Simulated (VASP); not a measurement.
# Hf4Te (Im-3m) in VASP: further runs

Runs on Hf4Te. Level: PBE. Tasks: single point.

All numbers are computed with VASP 6.6.1; they aren't measurements. Logs are shortened: lines on timing, memory, paths and dates and some standing lists are left out, and cuts for length are marked.

### 1 The cell of the first run

The structure is cubic, space group Im-3m (No. 229). Conventional cell: a = 6.454 Å, b = 6.454 Å, c = 6.454 Å, α = 90.00°, β = 90.00°, γ = 90.00°. Hf (site symmetry -3m) has 2 Te at 2.79 Å and 6 Hf at 3.23 Å within 3.7 Å. Within 3.7 Å of Te (site symmetry m-3m) lie 8 Hf at 2.79 Å.

The cell was generated, and may not be a known phase.

### 2 Single point, PBE

INCAR

```
  PREC = Accurate
  ENCUT = 500
  EDIFF = 1E-6
  ISMEAR = 0
  SIGMA = 0.2
  LREAL = F
  LASPH = T
  NELM = 120
  ALGO = Normal
  ISIF = 2
  LWAVE = F
  LCHARG = F
  GGA = PE
  NBANDS = 31
  GGA_COMPAT = F
```

KPOINTS

```
Automatic mesh
0
Gamma
  4 4 4
```

POSCAR

```
Hf4Te
1.0
   -3.2271139598      3.2271139598      3.2271139598
    3.2271139598     -3.2271139598      3.2271139598
    3.2271139598      3.2271139598     -3.2271139598
Hf Te
4 1
Direct
    0.5000000000      0.5000000000      0.5000000000
    0.0000000000      0.0000000000      0.5000000000
    0.0000000000      0.5000000000      0.0000000000
    0.5000000000      0.0000000000      0.0000000000
    0.0000000000      0.0000000000      0.0000000000
```

Potentials or basis: VASP PAW PBE potentials, release 64 (Hf_pv, Te).

On the command line:

```bash
$ cat potpaw_PBE.64/Hf_pv/POTCAR potpaw_PBE.64/Te/POTCAR > POTCAR
$ mpirun -np 1 vasp_std > vasp.out
```

OUTCAR:

```text
PREC = Accurate
   ENCUT = 500
   EDIFF = 1E-6
   ISMEAR = 0
   LREAL = F
   LASPH = T
   NELM = 120
   ISIF = 2
   GGA = PE

 ion  position               nearest neighbor table
   1  0.500  0.500  0.500-   5 2.79   5 2.79   4 3.23   2 3.23   4 3.23   3 3.23   2 3.23   3 3.23

   2  0.000  0.000  0.500-   5 2.79   5 2.79   4 3.23   1 3.23   3 3.23   3 3.23   4 3.23   1 3.23

   3  0.000  0.500  0.000-   5 2.79   5 2.79   4 3.23   1 3.23   2 3.23   2 3.23   1 3.23   4 3.23

   4  0.500  0.000  0.000-   5 2.79   5 2.79   3 3.23   1 3.23   1 3.23   2 3.23   2 3.23   3 3.23

   5  0.000  0.000  0.000-   1 2.79   2 2.79   3 2.79   4 2.79   2 2.79   3 2.79   4 2.79   1 2.79

  LATTYP: Found a body centered cubic cell.
 ALAT       =     6.4542279196

  Lattice vectors:

 A1 = (  -3.2271139598,   3.2271139598,   3.2271139598)
 A2 = (   3.2271139598,  -3.2271139598,   3.2271139598)
 A3 = (   3.2271139598,   3.2271139598,  -3.2271139598)

Analysis of symmetry for initial positions (statically):
=====================================================================
 Subroutine PRICEL returns:
 Original cell was already a primitive cell.

 Routine SETGRP: Setting up the symmetry group for a
 body centered cubic supercell.

 Subroutine GETGRP returns: Found 48 space group operations
 (whereof 48 operations were pure point group operations)
 out of a pool of 48 trial point group operations.

The static configuration has the point symmetry O_h .

Analysis of symmetry for dynamics (positions and initial velocities):
=====================================================================
 Subroutine PRICEL returns:
 Original cell was already a primitive cell.

 Routine SETGRP: Setting up the symmetry group for a
 body centered cubic supercell.

 Subroutine GETGRP returns: Found 48 space group operations
 (whereof 48 operations were pure point group operations)
 out of a pool of 48 trial point group operations.

The dynamic configuration has the point symmetry O_h .

 Subroutine INISYM returns: Found 48 space group operations
 (whereof 48 operations are pure point group operations),
 and found     1 'primitive' translations

----------------------------------------------------------------------------------------

                                     Primitive cell

  volume of cell :     134.4321

  direct lattice vectors                    reciprocal lattice vectors
    -3.227113960  3.227113960  3.227113960     0.000000000  0.154937200  0.154937200
     3.227113960 -3.227113960  3.227113960     0.154937200  0.000000000  0.154937200
     3.227113960  3.227113960 -3.227113960     0.154937200  0.154937200  0.000000000

  length of vectors
     5.589525340  5.589525340  5.589525340     0.219114289  0.219114289  0.219114289

  position of ions in fractional coordinates (direct lattice)
     0.500000000  0.500000000  0.500000000
     0.000000000  0.000000000  0.500000000
     0.000000000  0.500000000  0.000000000
     0.500000000  0.000000000  0.000000000
     0.000000000  0.000000000  0.000000000

  ion indices of the primitive-cell ions
   primitive index   ion index
                 1           1
                 2           2
                 3           3
                 4           4
                 5           5

----------------------------------------------------------------------------------------

 KPOINTS: Automatic mesh

Automatic generation of k-mesh.
 Grid dimensions read from file:
 generate k-points for:    4    4    4

 Generating k-lattice:

  Cartesian coordinates                     Fractional coordinates (reciprocal lattice)
     0.000000000  0.038734300  0.038734300     0.250000000  0.000000000  0.000000000
     0.038734300  0.000000000  0.038734300     0.000000000  0.250000000  0.000000000
     0.038734300  0.038734300  0.000000000     0.000000000  0.000000000  0.250000000

  Length of vectors
     0.054778572  0.054778572  0.054778572

  Shift w.r.t. Gamma in fractional coordinates (k-lattice)
     0.000000000  0.000000000  0.000000000

 Subroutine IBZKPT returns following result:
 ===========================================

 Found      8 irreducible k-points:

 Following reciprocal coordinates:
            Coordinates               Weight
  0.000000  0.000000  0.000000      1.000000
  0.250000  0.000000  0.000000     12.000000
  0.500000  0.000000  0.000000      6.000000
  0.250000  0.250000  0.000000     24.000000
  0.250000  0.250000  0.250000      2.000000
 -0.250000  0.250000  0.250000      6.000000
  0.500000  0.500000  0.250000     12.000000
  0.500000  0.500000  0.500000      1.000000
   k-points           NKPTS =      8   k-points in BZ     NKDIM =      8   number of bands    NBANDS=     31
   number of dos      NEDOS =    301   number of ions     NIONS =      5
   total plane-waves  NPLWV =  74088
   dimension x,y,z NGX =    42 NGY =   42 NGZ =   42
   dimension x,y,z NGXF=    84 NGYF=   84 NGZF=   84
   ions per type =               4   1
   NGX,Y,Z   is equivalent  to a cutoff of  12.49, 12.49, 12.49 a.u.
   NGXF,Y,Z  is equivalent  to a cutoff of  24.98, 24.98, 24.98 a.u.
 SYSTEM =  unknown system
   PREC   = accura    normal or accurate (medium, high low for compatibility)
   ISTART =      0    job   : 0-new  1-cont  2-samecut
   ICHARG =      2    charge: 1-file 2-atom 10-const
   ISPIN  =      1    spin polarized calculation?
   LNONCOLLINEAR =      F non collinear calculations
   LSORBIT =      F    spin-orbit coupling
   LASPH  =      T    aspherical Exc in radial PAW
   ENCUT  =  500.0 eV  36.75 Ry    6.06 a.u.  10.19 10.19 10.19*2*pi/ulx,y,z
   NELM   =    120;   NELMIN=  2; NELMDL= -5     # of ELM steps
   EDIFF  = 0.1E-05   stopping-criterion for ELM
   LREAL  =      F    real-space projection
   EDIFFG = 0.1E-04   stopping-criterion for IOM
   NSW    =      0    number of steps for IOM
   IBRION =     -1    ionic relax: 0-MD 1-quasi-New 2-CG
   NFREE  =      0    steps in history (QN), initial steepest desc. (CG)
   ISIF   =      2    stress and relaxation
   ISYM   =      2    0-nonsym 1-usesym 2-fastsym
   POTIM  = 0.5000    time-step for ionic-motion
   TEBEG  =    0.0;   TEEND  =   0.0 temperature during run
   PSTRESS=    0.0 pullay stress
   NELECT =      46.0000    total number of electrons
   NUPDOWN=      -1.0000    fix difference up-down
   EMIN   =  10.00;   EMAX   =-10.00  energy-range for DOS
   EFERMI =   0.00;   METHOD = LEGACY
   ISMEAR =     0;   SIGMA  =   0.20  broadening in eV -4-tet -1-fermi 0-gaus
   EFERMI_NEDOS =   21; number of points for ismear=-14 and -15
   IALGO  =     38    algorithm
   IMIX   =      4    mixing-type and parameters
     AMIX     =   0.40;   BMIX     =  1.00
     AMIX_MAG =   1.60;   BMIX_MAG =  1.00
  volume/ion in A,a.u.               =      26.89       181.44
  Fermi-wavevector in a.u.,A,eV,Ry     =   1.145055  2.163841 17.839302  1.311152
  Thomas-Fermi vector in A             =   2.281745
   LORBIT       =      0    0 simple, 1 ext, 2 COOP (PROOUT), +10 PAW based schemes
   GGA     = PE    functional components
   LHFCALC =     F    Hartree Fock is set to
   AEXX    =    0.0000 exact exchange contribution
   IVDW    =     0    specifies the selected vdW correction
   LEPSILON=     F    determine dielectric tensor
   LRPA    =     F    only Hartree local field effects (RPA)
 non-spin polarized calculation
 Gauss-broadening in eV      SIGMA  =   0.20
  energy-cutoff  :      500.00
  volume of cell :      134.43
 maximum number of plane-waves:      3463
 NGX is ok and might be reduce to    42

 number of electron      46.0000000 magnetization

 Free energy of the ion-electron system (eV)
  ---------------------------------------------------
  ext. energy  EPLUGINS =         0.00000000
  ---------------------------------------------------
  free energy    TOTEN  =       -39.50888669 eV

  energy without entropy =      -39.39202801  energy(sigma->0) =      -39.45045735

 E-fermi :   4.4685     XC(G=0): -10.2689

 val. band max:        4.4618135826   @ k =   0.2500   0.2500   0.0000
 cond. band min:       4.9454165281   @ k =  -0.2500   0.2500   0.2500
 fundamental gap:      0.4836029456
 Fermi energy:         4.4684968436

 k-point     1 :       0.0000    0.0000    0.0000
  band No.  band energies     occupation
      1     -26.5919      2.00000
      2     -26.5919      2.00000
      3     -26.5919      2.00000
      4     -26.4119      2.00000
      5     -26.4119      2.00000
      6     -26.4119      2.00000
[... 23 lines left out ...]
     30       7.3904      0.00000
     31       7.5024      0.00000

 k-point     2 :       0.2500    0.0000    0.0000
  band No.  band energies     occupation
      1     -26.5814      2.00000
      2     -26.5759      2.00000
      3     -26.5324      2.00000
      4     -26.3900      2.00000
      5     -26.3875      2.00000
      6     -26.3584      2.00000
[... 23 lines left out ...]
     30       7.2651      0.00000
     31       7.4417      0.00000

 k-point     3 :       0.5000    0.0000    0.0000
  band No.  band energies     occupation
      1     -26.5713      2.00000
      2     -26.5612      2.00000
      3     -26.4038      2.00000
      4     -26.3852      2.00000
      5     -26.3402      2.00000
      6     -26.3327      2.00000
[... 23 lines left out ...]
     30       6.6068      0.00000
     31       6.6748      0.00000

 k-point     4 :       0.2500    0.2500    0.0000
  band No.  band energies     occupation
      1     -26.5882      2.00000
      2     -26.4930      2.00000
      3     -26.4851      2.00000
      4     -26.3782      2.00000
      5     -26.3576      2.00000
      6     -26.2973      2.00000
[... 23 lines left out ...]
     30       6.8629      0.00000
     31       7.0117      0.00000

 k-point     5 :       0.2500    0.2500    0.2500
  band No.  band energies     occupation
      1     -26.4815      2.00000
      2     -26.4494      2.00000
      3     -26.4494      2.00000
      4     -26.4494      2.00000
      5     -26.2523      2.00000
      6     -26.2523      2.00000
[... 23 lines left out ...]
     30       6.4435      0.00000
     31       6.4436      0.00000

 k-point     6 :      -0.2500    0.2500    0.2500
  band No.  band energies     occupation
      1     -26.6467      2.00000
      2     -26.5153      2.00000
      3     -26.5153      2.00000
      4     -26.4325      2.00000
      5     -26.3287      2.00000
      6     -26.3144      2.00000
[... 23 lines left out ...]
     30       7.3966      0.00000
     31       7.5343      0.00000

 k-point     7 :       0.5000    0.5000    0.2500
  band No.  band energies     occupation
      1     -26.6711      2.00000
      2     -26.4940      2.00000
      3     -26.4432      2.00000
      4     -26.4352      2.00000
      5     -26.4248      2.00000
      6     -26.3979      2.00000
[... 23 lines left out ...]
     30       7.2141      0.00000
     31       7.2360      0.00000

 k-point     8 :       0.5000    0.5000    0.5000
  band No.  band energies     occupation
      1     -26.7238      2.00000
      2     -26.4709      2.00000
      3     -26.4709      2.00000
      4     -26.4709      2.00000
      5     -26.4531      2.00000
      6     -26.4531      2.00000
[... 23 lines left out ...]
     30       6.9104      0.00000
     31       8.1852      0.00000

------------------------ aborting loop because EDIFF is reached ----------------------------------------

  FORCE on cell =-STRESS in cart. coord.  units (eV):
  Direction    XX          YY          ZZ          XY          YZ          ZX
  --------------------------------------------------------------------------------------
  -------------------------------------------------------------------------------------
  Total       -0.0569585     -0.0569585     -0.0569585     -0.0000000     -0.0000000     -0.0000000
  in kB       -0.6788385     -0.6788385     -0.6788385     -0.0000000     -0.0000000     -0.0000000
  external PRESSURE =      -0.6788385 kB  Pullay stress =       0.0000000 kB

 VOLUME and BASIS-vectors are now :
 -----------------------------------------------------------------------------
  energy-cutoff  :      500.00
  volume of cell :      134.43
      direct lattice vectors                 reciprocal lattice vectors
    -3.227113960  3.227113960  3.227113960     0.000000000  0.154937200  0.154937200
     3.227113960 -3.227113960  3.227113960     0.154937200  0.000000000  0.154937200
     3.227113960  3.227113960 -3.227113960     0.154937200  0.154937200  0.000000000

 POSITION                                       TOTAL-FORCE (eV/Angst)
 -----------------------------------------------------------------------------------
      1.61356      1.61356      1.61356        -0.000000      0.000000     -0.000000
      1.61356      1.61356     -1.61356        -0.000000     -0.000000      0.000000
      1.61356     -1.61356      1.61356        -0.000000      0.000000     -0.000000
     -1.61356      1.61356      1.61356         0.000000      0.000000      0.000000
      0.00000      0.00000      0.00000         0.000000     -0.000000      0.000000
 -----------------------------------------------------------------------------------
    total drift:                               -0.000000     -0.000000      0.000000

  FREE ENERGIE OF THE ION-ELECTRON SYSTEM (eV)
  ---------------------------------------------------
  free  energy   TOTEN  =       -39.5088866940 eV

  energy  without entropy=      -39.3920280129  energy(sigma->0) =      -39.45045735
```

Wall time 36 s (1 thread of Intel Xeon 8481C, shared host); peak memory 0.26 GiB.

What came out:

```yaml
Free_energy: -39.5089 eV
Pressure: -0.1 GPa
Band_gap_on_the_k_mesh: zero (bands 23 and 24 overlap by 1.67 eV)
```

Caveat: spin-orbit coupling is left out, which moves the levels of the heavy elements.

### 3 Single point, PBE

This run uses another cell than the first one, of 26.99 Å³/atom.

INCAR

```
PREC = Accurate
ENCUT = 500
EDIFF = 1E-6
ISMEAR = 0
SIGMA = 0.2
LREAL = False
LASPH = True
NELM = 120
ALGO = Normal
ISIF = 2
LWAVE = False
LCHARG = False
GGA = PE
NBANDS = 31
GGA_COMPAT = False
```

KPOINTS is that of step 2.

POSCAR

```
Hf4Te
1.0
   -3.2313283033      3.2313283033      3.2313283033
    3.2313283033     -3.2313283033      3.2313283033
    3.2313283033      3.2313283033     -3.2313283033
Hf Te
4 1
Direct
    0.4999969235      0.4999969235      0.4999969235
    0.5000030765      0.0000000000      0.0000000000
    0.0000000000      0.0000000000      0.5000030765
    0.0000000000      0.5000030765      0.0000000000
    0.0000000000      0.0000000000      0.0000000000
```

Potentials or basis: VASP PAW PBE potentials, release 64 (Hf_pv, Te).

On the command line:

```bash
$ cat potpaw_PBE.64/Hf_pv/POTCAR potpaw_PBE.64/Te/POTCAR > POTCAR
$ mpirun -np 1 vasp_std > vasp.out
```

Run time: 36 s. Hardware: 1 thread of Intel Xeon 8481C, shared host; peak memory 0.26 GiB.

Results (log left out):

* Free energy: -39.5082 eV
* Pressure: -0.4 GPa
* Band gap on the k mesh: zero (bands 23 and 24 overlap by 1.66 eV)

Levels at points of the mesh, in eV from the Fermi level:
| k point | band 21 | band 22 | band 23 | band 24 | band 25 | band 26 |
| --- | --- | --- | --- | --- | --- | --- |
| (0.00, 0.00, 0.00) | -1.44 | -1.44 | -0.99 | -0.99 | 1.99 | 1.99 |
| (0.50, 0.00, 0.00) | -0.25 | -0.24 | -0.20 | 0.80 | 1.04 | 1.22 |
| (0.50, 0.50, 0.50) | -0.55 | -0.54 | -0.54 | -0.54 | 1.27 | 1.27 |

Caveat: spin-orbit coupling is left out, which moves the levels of the heavy elements.

The gap in the log of VASP goes by the Fermi energy; the results here count the filled bands.